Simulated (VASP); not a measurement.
Hf3H4:

```xyz
7
Lattice="3.4100 0.0000 0.0000 0.0000 3.4100 0.0000 0.0000 0.0000 7.5742" Properties=species:S:1:pos:R:3 pbc="T T T"
Hf    0.0000    0.0000    1.3298
Hf    0.0000    0.0000    6.2443
Hf    0.0000    0.0000    3.7871
H     2.6511    1.7050    3.7871
H     0.7589    1.7050    3.7871
H     1.7050    2.6511    3.7871
H     1.7050    0.7589    3.7871
```

The cell was generated, and may not be a known phase.

* Program: VASP 6.6.1
* Task: relaxation of cell and atoms
* Functional: PBE
* Potentials or basis: VASP PAW PBE potentials, release 64 (Hf_pv, H)
* Cutoff: 500 eV
* k mesh: 5 × 5 × 2
* Occupations: gaussian, width 0.2 eV
* Spin: no spin polarisation

At the start: pressure 16.4 GPa; volume 12.58 Å³/atom.

How do energy, volume and symmetry change on relaxing?

Over 7 steps the energy falls by 228.1 meV/atom and the volume is 14.75 Å³/atom (+17.2 %); space group P4/mmm (No. 123, to 0.1 Å) before and after.

The path:
| step | energy change (eV) | largest force (eV/Å) | pressure (GPa) | volume (Å³) |
| --- | --- | --- | --- | --- |
| 1 | 0.0000 | 2.9659 | 16.38 | 88.08 |
| 2 | -1.5414 | 0.3839 | -1.03 | 105.11 |
| 3 | -1.5420 | 0.3922 | -0.67 | 104.48 |
| 4 | -1.5713 | 0.2947 | -0.20 | 103.64 |
| 5 | -1.5927 | 0.1335 | 0.77 | 102.10 |
| 6 | -1.5928 | 0.1240 | 0.70 | 102.20 |
| 7 | -1.5967 | 0.0177 | -0.08 | 103.25 |

Final structure:
```xyz
7
Lattice="3.4658 0.0000 0.0000 0.0000 3.4658 0.0000 0.0000 0.0000 8.5956" Properties=species:S:1:pos:R:3 pbc="T T T"
Hf    0.0000    0.0000    1.3451
Hf    0.0000    3.4658    7.2505
Hf    0.0000    0.0000    4.2978
H     2.6033    1.7329    4.2978
H     0.8625    1.7329    4.2978
H     1.7329    2.6033    4.2978
H     1.7329    0.8625    4.2978
```

Caveat: the k points lie up to 0.37 Å⁻¹ apart in the final cell, too coarse for converged energies and pressures of a metal; the volume moved by over 15 % at a fixed basis, so the end points are rough.

The PBE cell relaxation behind this (7 atoms in its input) took 3.2 min on one MPI rank of Intel Xeon 8481C. Launch command: `mpirun -np 1 vasp_std > vasp.out`. The host was shared with other jobs.
